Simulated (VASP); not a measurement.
# NaI (P1) in VASP: single point with PBEsol

Aim: the single point of NaI with PBEsol.

All numbers are computed with VASP 6.6.1; they aren't measurements. Logs are shortened: lines on timing, memory, paths and dates and some standing lists are left out, and cuts for length are marked.

**1. The cell of the first run**

The typed cell holds 8 atoms: a = 4.622 Å, b = 8.539 Å, c = 7.798 Å, α = 90.00°, β = 90.00°, γ = 90.00°.

**2. Single point, PBEsol**

File INCAR:

```
ALGO = Normal
EDIFF = 1E-6
ENCUT = 400
GGA = PS
GGA_COMPAT = False
ISIF = 2
ISMEAR = 0
LASPH = True
LCHARG = False
LREAL = False
LWAVE = False
NBANDS = 38
NELM = 120
PREC = Accurate
SIGMA = 0.01
```

File KPOINTS:

```
k-points
0
Gamma
  2 1 1
```

File POSCAR:

```
NaI
1.0
    4.6222093100      0.0000000000      0.0000000000
    0.0000000000      8.5394032000      0.0000000000
    0.0000000000      0.0000000000      7.7983840000
Na I
4 4
Direct
    0.2478719424      0.2463415710      0.2728308839
    0.7600056087      0.2552163130      0.7248191420
    0.2717600861      0.7498850739      0.2816028295
    0.7342795993      0.7478384438      0.7318000755
    0.2461000625      0.0006357587      0.7409574856
    0.7505661833     -0.0057413848      0.2530598647
    0.2483877131      0.5040142618      0.7441584051
    0.7524246019      0.5012214437      0.2598219067
```

Potentials or basis: VASP PAW PBE potentials, release 64 (Na_pv, I).

Command:

```bash
$ cat potpaw_PBE.64/Na_pv/POTCAR potpaw_PBE.64/I/POTCAR > POTCAR
$ mpirun -np 1 vasp_std > vasp.out
```

OUTCAR:

```text
EDIFF = 1E-6
   ENCUT = 400
   GGA = PS
   ISIF = 2
   ISMEAR = 0
   LASPH = True
   LREAL = False
   NELM = 120
   PREC = Accurate

 ion  position               nearest neighbor table
   1  0.248  0.246  0.273-   6 3.15   8 3.16   6 3.17
   2  0.760  0.255  0.725-   7 3.10   5 3.13
   3  0.272  0.750  0.282-   6 3.05   8 3.08
   4  0.734  0.748  0.732-   7 3.06   5 3.12   7 3.16
   5  0.246  0.001  0.741-   4 3.12   2 3.13
   6  0.751  0.994  0.253-   3 3.05   1 3.15   1 3.17
   7  0.248  0.504  0.744-   4 3.06   2 3.10   4 3.16
   8  0.752  0.501  0.260-   3 3.08   1 3.16

  LATTYP: Found a simple orthorhombic cell.
 ALAT       =     4.6222093100
 B/A-ratio  =     1.6871550977
 C/A-ratio  =     1.8474721994

  Lattice vectors:

 A1 = (  -4.6222093100,   0.0000000000,   0.0000000000)
 A2 = (   0.0000000000,   0.0000000000,   7.7983840000)
 A3 = (   0.0000000000,   8.5394032000,   0.0000000000)

Analysis of symmetry for initial positions (statically):
=====================================================================
 Subroutine PRICEL returns:
 Original cell was already a primitive cell.

 Routine SETGRP: Setting up the symmetry group for a
 simple orthorhombic supercell.

 Subroutine GETGRP returns: Found  1 space group operations
 (whereof  1 operations were pure point group operations)
 out of a pool of  8 trial point group operations.

The static configuration has the point symmetry C_1 .

Analysis of symmetry for dynamics (positions and initial velocities):
=====================================================================
 Subroutine PRICEL returns:
 Original cell was already a primitive cell.

 Routine SETGRP: Setting up the symmetry group for a
 simple orthorhombic supercell.

 Subroutine GETGRP returns: Found  1 space group operations
 (whereof  1 operations were pure point group operations)
 out of a pool of  8 trial point group operations.

The dynamic configuration has the point symmetry C_1 .

 Subroutine INISYM returns: Found  1 space group operations
 (whereof  1 operations are pure point group operations),
 and found     1 'primitive' translations

----------------------------------------------------------------------------------------

                                     Primitive cell

[... 88 lines left out ...]
   TEBEG  =    0.0;   TEEND  =   0.0 temperature during run
   PSTRESS=    0.0 pullay stress
   NELECT =      56.0000    total number of electrons
   NUPDOWN=      -1.0000    fix difference up-down
   EMIN   =  10.00;   EMAX   =-10.00  energy-range for DOS
   EFERMI =   0.00;   METHOD = LEGACY
   ISMEAR =     0;   SIGMA  =   0.01  broadening in eV -4-tet -1-fermi 0-gaus
   EFERMI_NEDOS =   21; number of points for ismear=-14 and -15
   IALGO  =     38    algorithm
   IMIX   =      4    mixing-type and parameters
     AMIX     =   0.40;   BMIX     =  1.00
     AMIX_MAG =   1.60;   BMIX_MAG =  1.00
  volume/ion in A,a.u.               =      38.48       259.65
  Fermi-wavevector in a.u.,A,eV,Ry     =   0.927635  1.752975 11.707893  0.860506
  Thomas-Fermi vector in A             =   2.053725
   LORBIT       =      0    0 simple, 1 ext, 2 COOP (PROOUT), +10 PAW based schemes
   GGA     = PS    functional components
   LHFCALC =     F    Hartree Fock is set to
   AEXX    =    0.0000 exact exchange contribution
   IVDW    =     0    specifies the selected vdW correction
   LEPSILON=     F    determine dielectric tensor
   LRPA    =     F    only Hartree local field effects (RPA)
 non-spin polarized calculation
 Gauss-broadening in eV      SIGMA  =   0.01
  energy-cutoff  :      400.00
  volume of cell :      307.81
 maximum number of plane-waves:      5605
   NGX = 15   NGY = 27   NGZ = 25

 number of electron      56.0000003 magnetization

 Free energy of the ion-electron system (eV)
  ---------------------------------------------------
  ext. energy  EPLUGINS =         0.00000000
  ---------------------------------------------------
  free energy    TOTEN  =       -20.58551282 eV

  energy without entropy =      -20.58551282  energy(sigma->0) =      -20.58551282

 E-fermi :   0.7125     XC(G=0):  -7.2065

 val. band max:        0.5981772029   @ k =   0.0000   0.0000   0.0000
 cond. band min:       3.1714386945   @ k =   0.0000   0.0000   0.0000
 fundamental gap:      2.5732614916
 Fermi energy:         0.7124750287

 k-point     1 :       0.0000    0.0000    0.0000
  band No.  band energies     occupation
      1     -22.7236      2.00000
      2     -22.7143      2.00000
      3     -22.6771      2.00000
      4     -22.6747      2.00000
      5     -22.6690      2.00000
      6     -22.6671      2.00000
[... 30 lines left out ...]
     37       7.1842      0.00000
     38       7.1920      0.00000

 k-point     2 :       0.5000    0.0000    0.0000
  band No.  band energies     occupation
      1     -22.7231      2.00000
      2     -22.7145      2.00000
      3     -22.6796      2.00000
      4     -22.6739      2.00000
      5     -22.6716      2.00000
      6     -22.6664      2.00000
[... 30 lines left out ...]
     37       7.5901      0.00000
     38       7.6242      0.00000

------------------------ aborting loop because EDIFF is reached ----------------------------------------

  FORCE on cell =-STRESS in cart. coord.  units (eV):
  Direction    XX          YY          ZZ          XY          YZ          ZX
  --------------------------------------------------------------------------------------
  -------------------------------------------------------------------------------------
  Total        1.3596227      2.9969892     -1.5955983      0.0569233      0.0268981      0.0218394
  in kB        7.0769684     15.5996200     -8.3052444      0.2962911      0.1400073      0.1136761
  external PRESSURE =       4.7904480 kB  Pullay stress =       0.0000000 kB

 VOLUME and BASIS-vectors are now :
 -----------------------------------------------------------------------------
  energy-cutoff  :      400.00
  volume of cell :      307.81
      direct lattice vectors                 reciprocal lattice vectors
     4.622209310  0.000000000  0.000000000     0.216346758  0.000000000  0.000000000
     0.000000000  8.539403200  0.000000000     0.000000000  0.117104202  0.000000000
     0.000000000  0.000000000  7.798384000     0.000000000  0.000000000  0.128231695

 POSITION                                       TOTAL-FORCE (eV/Angst)
 -----------------------------------------------------------------------------------
      1.14572      2.10361      2.12764         0.026020      0.002353     -0.029331
      3.51291      2.17939      5.65242        -0.077300     -0.044682      0.024671
      1.25613      6.40357      2.19605        -0.149264     -0.020844     -0.010215
      3.39399      6.38609      5.70686         0.099884      0.074851      0.035771
      1.13753      0.00543      5.77827         0.007384      0.058990     -0.079717
      3.46927      8.49038      1.97346         0.048845      0.103388      0.009098
      1.14810      4.30398      5.80323         0.001536     -0.054979     -0.025390
      3.47786      4.28013      2.02619         0.042894     -0.119077      0.075113
 -----------------------------------------------------------------------------------
    total drift:                               -0.000297      0.001769      0.001721

  FREE ENERGIE OF THE ION-ELECTRON SYSTEM (eV)
  ---------------------------------------------------
  free  energy   TOTEN  =       -20.5855128151 eV

  energy  without entropy=      -20.5855128151  energy(sigma->0) =      -20.58551282
```

It took 23 s on 1 thread of Intel Xeon Platinum 8259CL at 2.50GHz (Skylake/Cascade Lake), shared host; peak memory 0.27 GiB.

Results:

- Free energy: -20.5855 eV
- Pressure: 0.5 GPa
- Largest force: 0.151 eV/Å
- Band gap on the k mesh: 2.57 eV

Forces in eV/Å, atoms in the order of the input:
```
Na   0.026  0.002 -0.029
Na  -0.077 -0.045  0.025
Na  -0.149 -0.021 -0.010
Na   0.100  0.075  0.036
I    0.007  0.059 -0.080
I    0.049  0.103  0.009
I    0.002 -0.055 -0.025
I    0.043 -0.119  0.075
```

Levels at points of the mesh, in eV from the valence-band top:
```csv
k point,band 26,band 27,band 28,band 29,band 30,band 31
"(0.00, 0.00, 0.00)",-0.33,-0.23,0.00,2.57,3.67,4.02
"(0.50, 0.00, 0.00)",-0.74,-0.40,-0.38,3.92,3.96,5.07
```

Caveat: the k points lie up to 0.81 Å⁻¹ apart; the PAW data sets were made with another functional, which shifts forces and pressure a little; spin-orbit coupling is left out, which moves the levels of the heavy elements.
